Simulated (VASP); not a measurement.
# MgSe (k07) (F-43m) in VASP: notebook

The runs below take MgSe (k07) through single point, with PBEsol.

All numbers are computed with VASP 6.6.1; they aren't measurements. Logs are shortened: lines on timing, memory, paths and dates and some standing lists are left out, and cuts for length are marked.

## 1. The cell of the first run

The structure is cubic, space group F-43m (No. 216). The conventional cell has a = 5.937 Å, b = 5.937 Å, c = 5.937 Å, α = 90.00°, β = 90.00°, γ = 90.00°. Mg (site symmetry -43m) has 4 Se at 2.57 Å within 3.4 Å. Se (site symmetry -43m) has 4 Mg at 2.57 Å within 3.4 Å.

## 2. Single point, PBEsol

INCAR

```
SYSTEM = MgSe
  ALGO = Normal
  EDIFF = 1E-6
  ENCUT = 600
  GGA = PS
  GGA_COMPAT = .FALSE.
  ISIF = 2
  ISMEAR = 0
  LASPH = .TRUE.
  LCHARG = .FALSE.
  LREAL = .FALSE.
  LWAVE = .FALSE.
  NBANDS = 11
  NELM = 120
  PREC = Accurate
  SIGMA = 0.02
```

KPOINTS

```
k-points
0
G
  8 8 8
  0 0 0
```

POSCAR

```
MgSe
1.0
    0.0000000000      2.9684194878      2.9684194878
    2.9684194878      0.0000000000      2.9684194878
    2.9684194878      2.9684194878      0.0000000000
Mg Se
1 1
Direct
    0.0000000000      0.0000000000      0.0000000000
    0.2500000000      0.2500000000      0.2500000000
```

Potentials or basis: VASP PAW PBE potentials, release 64 (Mg, Se).

Command:

```console
> cat potpaw_PBE.64/Mg/POTCAR potpaw_PBE.64/Se/POTCAR > POTCAR
> mpirun -np 1 vasp_std > vasp.out
```

OUTCAR:

```text
SYSTEM = MgSe
   EDIFF = 1E-6
   ENCUT = 600
   GGA = PS
   ISIF = 2
   ISMEAR = 0
   LASPH = .TRUE.
   LREAL = .FALSE.
   NELM = 120
   PREC = Accurate

 ion  position               nearest neighbor table
   1  0.000  0.000  0.000-   2 2.57   2 2.57   2 2.57   2 2.57
   2  0.250  0.250  0.250-   1 2.57   1 2.57   1 2.57   1 2.57

  LATTYP: Found a face centered cubic cell.
 ALAT       =     5.9368389756

  Lattice vectors:

 A1 = (   0.0000000000,   2.9684194878,   2.9684194878)
 A2 = (   2.9684194878,   0.0000000000,   2.9684194878)
 A3 = (   2.9684194878,   2.9684194878,   0.0000000000)

Analysis of symmetry for initial positions (statically):
=====================================================================
 Subroutine PRICEL returns:
 Original cell was already a primitive cell.

 Routine SETGRP: Setting up the symmetry group for a
 face centered cubic supercell.

 Subroutine GETGRP returns: Found 24 space group operations
 (whereof 24 operations were pure point group operations)
 out of a pool of 48 trial point group operations.

The static configuration has the point symmetry T_d .

Analysis of symmetry for dynamics (positions and initial velocities):
=====================================================================
 Subroutine PRICEL returns:
 Original cell was already a primitive cell.

 Routine SETGRP: Setting up the symmetry group for a
 face centered cubic supercell.

 Subroutine GETGRP returns: Found 24 space group operations
 (whereof 24 operations were pure point group operations)
 out of a pool of 48 trial point group operations.

The dynamic configuration has the point symmetry T_d .

 Subroutine INISYM returns: Found 24 space group operations
 (whereof 24 operations are pure point group operations),
 and found     1 'primitive' translations

----------------------------------------------------------------------------------------

                                     Primitive cell

  volume of cell :      52.3125

  direct lattice vectors                    reciprocal lattice vectors
     0.000000000  2.968419488  2.968419488    -0.168439805  0.168439805  0.168439805
     2.968419488  0.000000000  2.968419488     0.168439805 -0.168439805  0.168439805
     2.968419488  2.968419488  0.000000000     0.168439805  0.168439805 -0.168439805

  length of vectors
     4.197979098  4.197979098  4.197979098     0.291746300  0.291746300  0.291746300

  position of ions in fractional coordinates (direct lattice)
     0.000000000  0.000000000  0.000000000
     0.250000000  0.250000000  0.250000000

  ion indices of the primitive-cell ions
   primitive index   ion index
                 1           1
                 2           2

----------------------------------------------------------------------------------------

 KPOINTS: k-points

Automatic generation of k-mesh.
 Grid dimensions read from file:
 generate k-points for:    8    8    8

 Generating k-lattice:

  Cartesian coordinates                     Fractional coordinates (reciprocal lattice)
    -0.021054976  0.021054976  0.021054976     0.125000000  0.000000000  0.000000000
     0.021054976 -0.021054976  0.021054976     0.000000000  0.125000000  0.000000000
     0.021054976  0.021054976 -0.021054976     0.000000000  0.000000000  0.125000000

  Length of vectors
     0.036468288  0.036468288  0.036468288

  Shift w.r.t. Gamma in fractional coordinates (k-lattice)
     0.000000000  0.000000000  0.000000000

 Subroutine IBZKPT returns following result:
 ===========================================

 Found     29 irreducible k-points:

 Following reciprocal coordinates:
            Coordinates               Weight
  0.000000  0.000000  0.000000      1.000000
  0.125000  0.000000  0.000000      8.000000
  0.250000  0.000000  0.000000      8.000000
  0.375000  0.000000  0.000000      8.000000
  0.500000  0.000000  0.000000      4.000000
  0.125000  0.125000  0.000000      6.000000
[... 16 lines left out ...]
  0.500000  0.250000  0.125000     48.000000
 -0.375000  0.250000  0.125000     24.000000
 [... further k-points ...]
   k-points           NKPTS =     29   k-points in BZ     NKDIM =     29   number of bands    NBANDS=     11
   number of dos      NEDOS =    301   number of ions     NIONS =      2
   total plane-waves  NPLWV =  46656
   dimension x,y,z NGX =    36 NGY =   36 NGZ =   36
   dimension x,y,z NGXF=    72 NGYF=   72 NGZF=   72
   ions per type =               1   1
   NGX,Y,Z   is equivalent  to a cutoff of  14.26, 14.26, 14.26 a.u.
   NGXF,Y,Z  is equivalent  to a cutoff of  28.51, 28.51, 28.51 a.u.
 SYSTEM =  MgSe
   PREC   = accura    normal or accurate (medium, high low for compatibility)
   ISTART =      0    job   : 0-new  1-cont  2-samecut
   ICHARG =      2    charge: 1-file 2-atom 10-const
   ISPIN  =      1    spin polarized calculation?
   LNONCOLLINEAR =      F non collinear calculations
   LSORBIT =      F    spin-orbit coupling
   LASPH  =      T    aspherical Exc in radial PAW
   ENCUT  =  600.0 eV  44.10 Ry    6.64 a.u.   8.38  8.38  8.38*2*pi/ulx,y,z
   NELM   =    120;   NELMIN=  2; NELMDL= -5     # of ELM steps
   EDIFF  = 0.1E-05   stopping-criterion for ELM
   LREAL  =      F    real-space projection
   EDIFFG = 0.1E-04   stopping-criterion for IOM
   NSW    =      0    number of steps for IOM
   IBRION =     -1    ionic relax: 0-MD 1-quasi-New 2-CG
   NFREE  =      0    steps in history (QN), initial steepest desc. (CG)
   ISIF   =      2    stress and relaxation
   ISYM   =      2    0-nonsym 1-usesym 2-fastsym
   POTIM  = 0.5000    time-step for ionic-motion
   TEBEG  =    0.0;   TEEND  =   0.0 temperature during run
   PSTRESS=    0.0 pullay stress
   NELECT =       8.0000    total number of electrons
   NUPDOWN=      -1.0000    fix difference up-down
   EMIN   =  10.00;   EMAX   =-10.00  energy-range for DOS
   EFERMI =   0.00;   METHOD = LEGACY
   ISMEAR =     0;   SIGMA  =   0.02  broadening in eV -4-tet -1-fermi 0-gaus
   EFERMI_NEDOS =   21; number of points for ismear=-14 and -15
   IALGO  =     38    algorithm
   IMIX   =      4    mixing-type and parameters
     AMIX     =   0.40;   BMIX     =  1.00
     AMIX_MAG =   1.60;   BMIX_MAG =  1.00
  volume/ion in A,a.u.               =      26.16       176.51
  Fermi-wavevector in a.u.,A,eV,Ry     =   0.875460  1.654379 10.427912  0.766430
  Thomas-Fermi vector in A             =   1.995134
   LORBIT       =      0    0 simple, 1 ext, 2 COOP (PROOUT), +10 PAW based schemes
   GGA     = PS    functional components
   LHFCALC =     F    Hartree Fock is set to
   AEXX    =    0.0000 exact exchange contribution
   IVDW    =     0    specifies the selected vdW correction
   LEPSILON=     F    determine dielectric tensor
   LRPA    =     F    only Hartree local field effects (RPA)
 non-spin polarized calculation
 Gauss-broadening in eV      SIGMA  =   0.02
  energy-cutoff  :      600.00
  volume of cell :       52.31
 maximum number of plane-waves:      1807
 NGX is ok and might be reduce to    36
   NGX = 17   NGY = 17   NGZ = 17

 number of electron       8.0000000 magnetization

 Free energy of the ion-electron system (eV)
  ---------------------------------------------------
  ext. energy  EPLUGINS =         0.00000000
  ---------------------------------------------------
  free energy    TOTEN  =        -8.00604602 eV

  energy without entropy =       -8.00604602  energy(sigma->0) =       -8.00604602

 E-fermi :   0.7134     XC(G=0):  -8.3733

 val. band max:        0.6100248876   @ k =   0.0000   0.0000   0.0000
 cond. band min:       3.1325482768   @ k =   0.0000   0.0000   0.0000
 fundamental gap:      2.5225233892
 Fermi energy:         0.7133849881

 k-point     1 :       0.0000    0.0000    0.0000
  band No.  band energies     occupation
      1     -11.0302      2.00000
      2       0.6100      2.00000
      3       0.6100      2.00000
      4       0.6100      2.00000
      5       3.1325      0.00000
      6       7.6794      0.00000
      7       7.6794      0.00000
      8       7.6794      0.00000
      9      10.8692      0.00000
     10      10.8692      0.00000
     11      12.1810      0.00000

 k-point     2 :       0.1250    0.0000    0.0000
  band No.  band energies     occupation
      1     -10.9562      2.00000
      2      -0.1859      2.00000
      3       0.5488      2.00000
      4       0.5488      2.00000
      5       3.8902      0.00000
      6       7.5072      0.00000
      7       7.8552      0.00000
      8       7.8552      0.00000
      9      10.3052      0.00000
     10      10.3052      0.00000
     11      12.1440      0.00000

 k-point     3 :       0.2500    0.0000    0.0000
  band No.  band energies     occupation
      1     -10.7659      2.00000
      2      -1.4039      2.00000
      3       0.4119      2.00000
      4       0.4119      2.00000
      5       4.6992      0.00000
      6       7.7042      0.00000
      7       7.9312      0.00000
      8       7.9312      0.00000
      9      10.2832      0.00000
     10      10.2832      0.00000
     11      11.3350      0.00000

 k-point     4 :       0.3750    0.0000    0.0000
  band No.  band energies     occupation
      1     -10.5562      2.00000
      2      -2.3149      2.00000
      3       0.2878      2.00000
      4       0.2878      2.00000
      5       4.8001      0.00000
      6       7.6272      0.00000
      7       7.6272      0.00000
      8       8.4129      0.00000
      9      11.3693      0.00000
     10      11.5391      0.00000
     11      11.5391      0.00000

 k-point     5 :       0.5000    0.0000    0.0000
  band No.  band energies     occupation
      1     -10.4623      2.00000
      2      -2.6523      2.00000
      3       0.2396      2.00000
      4       0.2396      2.00000
      5       4.7552      0.00000
      6       7.4726      0.00000
      7       7.4726      0.00000
      8       8.6386      0.00000
      9      12.0752      0.00000
     10      13.3890      0.00000
     11      13.3890      0.00000
[... 211 lines left out ...]
 k-point    21 :       0.5000    0.5000    0.0000
  band No.  band energies     occupation
      1     -10.2773      2.00000
      2      -2.3671      2.00000
      3      -0.5169      2.00000
      4      -0.5169      2.00000
      5       3.8944      0.00000
      6       5.4289      0.00000
      7      11.2480      0.00000
      8      11.8139      0.00000
      9      11.8139      0.00000
     10      14.2004      0.00000
     11      14.2004      0.00000

 k-point    22 :       0.3750    0.2500    0.1250
  band No.  band energies     occupation
      1     -10.6192      2.00000
      2      -1.6204      2.00000
      3      -0.3195      2.00000
      4       0.1836      2.00000
      5       5.6171      0.00000
      6       6.6410      0.00000
      7       7.4775      0.00000
      8       8.9724      0.00000
      9       9.6200      0.00000
     10      12.1806      0.00000
     11      13.7717      0.00000

 k-point    23 :       0.5000    0.2500    0.1250
  band No.  band energies     occupation
      1     -10.4457      2.00000
      2      -2.1100      2.00000
      3      -0.6936      2.00000
      4      -0.0083      2.00000
      5       5.8916      0.00000
      6       6.5793      0.00000
      7       7.7879      0.00000
      8       8.9197      0.00000
      9      10.6697      0.00000
     10      12.7555      0.00000
     11      13.7000      0.00000

 k-point    24 :      -0.3750    0.2500    0.1250
  band No.  band energies     occupation
      1     -10.3694      2.00000
      2      -2.3166      2.00000
      3      -0.8065      2.00000
      4      -0.1093      2.00000
      5       5.9562      0.00000
      6       6.3335      0.00000
      7       8.6523      0.00000
      8       8.8736      0.00000
      9      10.8106      0.00000
     10      12.4276      0.00000
     11      14.0035      0.00000

 [... further k-points ...]

------------------------ aborting loop because EDIFF is reached ----------------------------------------

  FORCE on cell =-STRESS in cart. coord.  units (eV):
  Direction    XX          YY          ZZ          XY          YZ          ZX
  --------------------------------------------------------------------------------------
  -------------------------------------------------------------------------------------
  Total        0.0011328      0.0011328      0.0011328      0.0000000      0.0000000      0.0000000
  in kB        0.0346939      0.0346939      0.0346939      0.0000000      0.0000000      0.0000000
  external PRESSURE =       0.0346939 kB  Pullay stress =       0.0000000 kB

 VOLUME and BASIS-vectors are now :
 -----------------------------------------------------------------------------
  energy-cutoff  :      600.00
  volume of cell :       52.31
      direct lattice vectors                 reciprocal lattice vectors
     0.000000000  2.968419488  2.968419488    -0.168439805  0.168439805  0.168439805
     2.968419488  0.000000000  2.968419488     0.168439805 -0.168439805  0.168439805
     2.968419488  2.968419488  0.000000000     0.168439805  0.168439805 -0.168439805

 POSITION                                       TOTAL-FORCE (eV/Angst)
 -----------------------------------------------------------------------------------
      0.00000      0.00000      0.00000        -0.000000     -0.000000     -0.000000
      1.48421      1.48421      1.48421         0.000000      0.000000      0.000000
 -----------------------------------------------------------------------------------
    total drift:                                0.000000      0.000000      0.000000

  FREE ENERGIE OF THE ION-ELECTRON SYSTEM (eV)
  ---------------------------------------------------
  free  energy   TOTEN  =        -8.0060460214 eV

  energy  without entropy=       -8.0060460214  energy(sigma->0) =       -8.00604602
```

It took 35 s on 1 thread of Intel Xeon 8259CL, shared host; peak memory 0.21 GiB.

Results:

```yaml
Free_energy: -8.0060 eV
Pressure: 0.0 GPa
Band_gap_on_the_k_mesh: 2.52 eV, direct
```

Caveat: the PAW data sets were made with another functional, which shifts forces and pressure a little. As with any semilocal functional, this PBEsol gap is likely too small.

## 3. Single point, PBEsol

INCAR

```
PREC = Accurate
ENCUT = 600
EDIFF = 1E-6
ISMEAR = 0
SIGMA = 0.01
LREAL = False
LASPH = True
NELM = 120
ALGO = Normal
ISIF = 2
LWAVE = False
LCHARG = True
GGA = PS
LELF = True
LVHAR = True
NBANDS = 11
GGA_COMPAT = False
```

KPOINTS

```
Automatic mesh
0
Gamma
  8 8 8
```

POSCAR is that of step 2.

Potentials or basis: VASP PAW PBE potentials, release 64 (Mg, Se).

Command:

```console
> cat potpaw_PBE.64/Mg/POTCAR potpaw_PBE.64/Se/POTCAR > POTCAR
> mpirun -np 1 vasp_std > vasp.out
```

OUTCAR:

```text
PREC = Accurate
   ENCUT = 600
   EDIFF = 1E-6
   ISMEAR = 0
   LREAL = False
   LASPH = True
   NELM = 120
   ISIF = 2
   GGA = PS

 ion  position               nearest neighbor table
   1  0.000  0.000  0.000-   2 2.57   2 2.57   2 2.57   2 2.57
   2  0.250  0.250  0.250-   1 2.57   1 2.57   1 2.57   1 2.57

  LATTYP: Found a face centered cubic cell.
 ALAT       =     5.9368389756

  Lattice vectors:

 A1 = (   0.0000000000,   2.9684194878,   2.9684194878)
[... 522 lines left out ...]

------------------------ aborting loop because EDIFF is reached ----------------------------------------

  FORCE on cell =-STRESS in cart. coord.  units (eV):
  Direction    XX          YY          ZZ          XY          YZ          ZX
  --------------------------------------------------------------------------------------
  -------------------------------------------------------------------------------------
  Total        0.0011328      0.0011328      0.0011328      0.0000000      0.0000000     -0.0000000
  in kB        0.0346939      0.0346939      0.0346939      0.0000000      0.0000000     -0.0000000
  external PRESSURE =       0.0346939 kB  Pullay stress =       0.0000000 kB

 VOLUME and BASIS-vectors are now :
 -----------------------------------------------------------------------------
  energy-cutoff  :      600.00
  volume of cell :       52.31
      direct lattice vectors                 reciprocal lattice vectors
     0.000000000  2.968419488  2.968419488    -0.168439805  0.168439805  0.168439805
     2.968419488  0.000000000  2.968419488     0.168439805 -0.168439805  0.168439805
     2.968419488  2.968419488  0.000000000     0.168439805  0.168439805 -0.168439805

 POSITION                                       TOTAL-FORCE (eV/Angst)
 -----------------------------------------------------------------------------------
      0.00000      0.00000      0.00000         0.000000      0.000000      0.000000
      1.48421      1.48421      1.48421        -0.000000     -0.000000     -0.000000
 -----------------------------------------------------------------------------------
    total drift:                                0.000000      0.000000      0.000000

  FREE ENERGIE OF THE ION-ELECTRON SYSTEM (eV)
  ---------------------------------------------------
  free  energy   TOTEN  =        -8.0060460214 eV

  energy  without entropy=       -8.0060460214  energy(sigma->0) =       -8.00604602
```

It took 45 s on 1 thread of Intel Xeon 8259CL, shared host; peak memory 0.21 GiB.

Results:

```yaml
Free_energy: -8.0060 eV
Pressure: 0.0 GPa
Band_gap_on_the_k_mesh: 2.52 eV, direct
```

Levels at points of the mesh, in eV from the valence-band top:
| k point | band 1 | band 2 | band 3 | band 4 | band 5 | band 6 | band 7 | band 8 |
| --- | --- | --- | --- | --- | --- | --- | --- | --- |
| (0.00, 0.00, 0.00) | -11.64 | 0.00 | 0.00 | 0.00 | 2.52 | 7.07 | 7.07 | 7.07 |
| (0.50, 0.00, 0.00) | -11.07 | -3.26 | -0.37 | -0.37 | 4.15 | 6.86 | 6.86 | 8.03 |
| (0.50, 0.50, 0.00) | -10.89 | -2.98 | -1.13 | -1.13 | 3.28 | 4.82 | 10.64 | 11.20 |

Caveat: the PAW data sets were made with another functional, which shifts forces and pressure a little. Expect the measured gap to be larger: semilocal functionals such as PBEsol lack the derivative discontinuity.
